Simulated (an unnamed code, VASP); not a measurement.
**BiTe in VASP and in the unnamed code**

```
Bi Te
1.0
     2.45459    1.41716    3.36095
    -2.45459    1.41716    3.36095
     0.00000   -2.83432    3.36095
Bi Te
1 1
Direct
  0.50000 0.50000 0.50000
  0.00000 0.00000 0.00000
```

Change from the starting cell: volume scaled by 1.04, PAW files.

Alike in both runs: task electric field gradients; functional r2SCAN; k mesh 11 × 11 × 11; occupations fermi-dirac, width 0.03 eV; no spin polarisation.

|  | VASP | unnamed code |
| --- | --- | --- |
| version | VASP 6.6.1 | unnamed code |
| potentials or method | VASP PAW PBE potentials, release 64 (Bi_d, Te) | PAW with the unnamed code's default frozen-core files, scalar-relativistic |
| plane-wave cutoff (eV) | 520 | 500 |
| valence electrons in the cell | 21 | 31 |

```tsv
	VASP	unnamed code	unnamed code less VASP
pressure (GPa)	-2.6	-2.5	+0.03
traceless stress, the component that is largest in VASP (GPa)	0.49	0.48	-0.006
size of Vzz on the site where it differs most (V/Å²)	142.4	146.5	+4.06
```

VASP's potentials were made for PBE, not for r2SCAN. With one functional, cell and mesh, what is left measures potentials, basis and numerics. VASP's potentials hold 21 valence electrons a cell and the unnamed code's 31, so a difference there can come from the potentials and not from the codes.

Neither program's run includes spin-orbit coupling.

Run times:

- unnamed code: 13 s of wall time on 1 thread of an Intel Xeon 6975P-C (Granite Rapids), started by `dft run input.yaml --threads 1 --pin off --max-ram 2048MiB --backend cpu --events-out ev --progress --plain --runs-dir out`.

Each run was timed once on a host shared with other jobs, which can slow it. A time includes anything else that the run computed. The unnamed code was a development build.
